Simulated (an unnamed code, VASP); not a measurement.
# Two plane-wave programs on Pt

The input POSCAR:

```
Pt
1.0
    2.7329693145      0.0000000000      0.0000000000
   -1.3664846573      2.3668208541      0.0000000000
    0.0000000000      0.0000000000      4.6223926652
Pt
2
Direct
    0.6666666667      0.3333333333      0.7500000000
    0.3333333333      0.6666666667      0.2500000000
```

INCAR.step1

```
SYSTEM = Pt
PREC = Accurate ; ENCUT = 520
ISMEAR = 0 ; SIGMA = 0.15
LREAL = .False. ; LASPH = .True.
NELM = 100 ; NBANDS = 17
GGA = PE ; ALGO = Normal
EDIFF = 1E-4 ; LWAVE = .True.
LCHARG = .False.
```

The input INCAR.step2:

```
SYSTEM = Pt
PREC = Accurate ; ENCUT = 520
EDIFF = 1E-6 ; ISMEAR = 0
SIGMA = 0.15 ; LREAL = .False.
LASPH = .True. ; NELM = 100
ALGO = Normal ; ISIF = 2
LWAVE = .False. ; LCHARG = .False.
METAGGA = R2SCAN ; LMIXTAU = .True.
NBANDS = 17 ; ISTART = 1
```

The input KPOINTS:

```
Automatic mesh
0
Gamma
  24 24 12
  0 0 0
```

Input for the unnamed code:

```yaml
crystal:
  lattice:
    - [2.7329693145, 0.0, 0.0]
    - [-1.3664846573, 2.3668208541, 0.0]
    - [0.0, 0.0, 4.6223926652]
  atoms:
    - { symbol: Pt, position: [0.6666666667, 0.3333333333, 0.75] }
    - { symbol: Pt, position: [0.3333333333, 0.6666666667, 0.25] }
basis:
  ecutwfc: 500
kpoints:
  mp_grid: { grid: [24, 24, 12] }
hamiltonian:
  xc: r2scan
scf:
  occupations: { method: gaussian, width: 0.15 }
output:
  forces: true
  stress: true
  eigenvalues: true
```

Change from the starting cell: strain +0.000 along x and y, -0.030 along z, atoms carried along.

Alike in both runs: task single point; functional r2SCAN; k mesh 24 × 24 × 12; occupations gaussian, width 0.15 eV; no spin polarisation.

|  | VASP | unnamed code |
| --- | --- | --- |
| version | VASP 6.6.1 | unnamed code |
| potentials or method | VASP PAW PBE potentials, release 64 (Pt) | scalar-relativistic, plane waves, PAW |
| plane-wave cutoff (eV) | 520 | 500 |
| valence electrons in the cell | 20 | 36 |

The unnamed code gave:

| Property | Result |
| --- | --- |
| gap on the k mesh at the Fermi level (eV) | none |
| pressure (GPa) | 8.3 |
| traceless stress, the component that is largest in VASP (GPa) | 3.37 |

Problem. What did VASP give for the same quantities?

Solution. gap on the k mesh at the Fermi level (eV): none; pressure (GPa): 9.1; traceless stress, the component that is largest in VASP (GPa): 3.20.

VASP's potentials were made for PBE, not for r2SCAN. A gap of «none» marks a metal or a gap that the smearing closes. With one functional, cell and mesh, what is left measures potentials, basis and numerics. VASP's potentials hold 20 valence electrons a cell and the unnamed code's 36, so a difference there can come from the potentials and not from the codes.

Spin-orbit coupling is off throughout.

Run times:

|  | unnamed code | VASP |
| --- | --- | --- |
| wall time | 8 s | not given |
| run on | 2 threads | 1 core |
| processor | Intel Xeon 6975P-C (Granite Rapids) | Intel Xeon 8259CL |
| launch command | `dft run input.yaml --threads 2 --pin off --max-ram 5120MiB --backend cpu --events-out ev --progress --plain --runs-dir out` | `mpirun -np 1 vasp_std > vasp.out` |

Each run was timed once on a host shared with other jobs, which can slow it. A run may also have computed things that aren't shown. The unnamed code was a development build. These times show the scale of the cost.
